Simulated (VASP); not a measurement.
Here is a VASP 6.6.1 calculation.

Contents of INCAR:

```
PREC     = Accurate       # precision mode
ENCUT    = 600            # plane-wave cutoff, eV
EDIFF    = 1E-6           # SCF threshold, eV
ISMEAR   = 0              # smearing method
SIGMA    = 0.05           # smearing width, eV
LREAL    = False          # projectors in reciprocal space
LASPH    = True           # aspherical terms in the spheres
NELM     = 120            # most SCF steps
ALGO     = Normal         # electronic algorithm
ISIF     = 2              # what is computed and relaxed
LWAVE    = False          # write WAVECAR
LCHARG   = True           # write CHGCAR
GGA      = PE             # functional
LELF     = True           # ELF
LVHAR    = True         
NBANDS   = 16             # bands
GGA_COMPAT= False
```

KPOINTS

```
regular mesh
0
Gamma
  12 12 4
```

Contents of POSCAR:

```
BN
1.0
    2.5665914969      0.0000000000      0.0000000000
   -1.2832957485      2.2227334374      0.0000000000
    0.0000000000      0.0000000000      6.4946700000
B N
2 2
Direct
    0.3333333333      0.6666666667      0.2500000000
    0.6666666667      0.3333333333      0.7500000000
    0.3333333333      0.6666666667      0.7500000000
    0.6666666667      0.3333333333      0.2500000000
```

Potentials or basis: VASP PAW PBE potentials, release 64 (B, N).

Launch:

```sh
$ cat potpaw_PBE.64/B/POTCAR potpaw_PBE.64/N/POTCAR > POTCAR
$ mpirun -np 1 vasp_std > vasp.out
```

Q: Estimate the band gap on the k mesh.

A: 4.09 eV (least direct gap 4.43 eV).

Q: Predict the pressure.

A: -13.0 GPa.

Stress tensor (GPa, compression positive):
```
-21.13   0.00   0.00
  0.00 -21.13   0.00
  0.00   0.00   3.26
```

Caveat: the cell differs from its parent crystal (strain +0.025 along x and y, -0.025 along z); the stress differs along the axes, from -21 to 3 GPa; this functional lacks dispersion, which binds layers or chains, so the pressure and a relaxed spacing across them are unreliable. A k mesh can miss the band edges.

Time and hardware: the PBE single point behind this (4 atoms in its input) took 33 s (wall time) on one MPI rank of Intel Xeon 8481C. The host was shared with other jobs, which can slow a run.
